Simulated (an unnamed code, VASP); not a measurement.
**CO2 in VASP and in the unnamed code**

```
CELL_PARAMETERS angstrom
3.97786 0.00000 0.00000
0.00000 3.97786 0.00000
0.00000 0.00000 5.50888
ATOMIC_POSITIONS crystal
C 0.18437 0.18437 0.00000
C 0.31563 0.68437 0.75000
C 0.68437 0.31563 0.25000
C 0.81563 0.81563 0.50000
O 0.66090 0.72688 0.71089
O 0.33910 0.27312 0.21089
O 0.72688 0.66090 0.28911
O 0.22688 0.83910 0.96089
O 0.27312 0.33910 0.78911
O 0.16090 0.77312 0.53911
O 0.83910 0.22688 0.03911
O 0.77312 0.16090 0.46089
```

Alike in both runs: functional LDA; k mesh 6 × 6 × 4; occupations gaussian, width 0.02 eV; no spin polarisation.

The unnamed code relaxed the structure, and its values are those at the end. VASP's run is a single point on that final structure, the one shown.

|  | VASP | unnamed code |
| --- | --- | --- |
| version | VASP 6.6.1 | unnamed code |
| potentials or method | VASP PAW LDA potentials, release 64 (C_h, O_h) | scalar-relativistic, plane waves, PAW |
| plane-wave cutoff (eV) | 1340 | 420 |
| valence electrons in the cell | 64 | 64 |

|  | VASP | unnamed code | unnamed code less VASP |
| --- | --- | --- | --- |
| gap on the k mesh at the Fermi level (eV) | 6.54 | 6.56 | +0.024 |
| least direct gap on the mesh (eV) | 6.76 | 6.78 | +0.023 |
| pressure (GPa) | 0.8 | 0.1 | -0.73 |
| rms of the force components (eV/Å) | 0.036 | 0.005 | -0.0315 |

LDA's correlation is that of Perdew and Zunger in VASP and of Perdew and Wang (1992) in the unnamed code.

Time and hardware:

- unnamed code: 19 s of wall time on 2 threads of an Intel Xeon at 2.5 GHz (Skylake/Cascade Lake), started by `dft run input.yaml --threads 2 --pin off --max-ram 5120MiB --backend cpu --events-out ev --progress --plain --runs-dir out`.

Each run was timed once on a host shared with other jobs, which can slow it. The unnamed code's time covers its whole relaxation, of 2 steps. The unnamed code was a development build. These times show the scale of the cost.
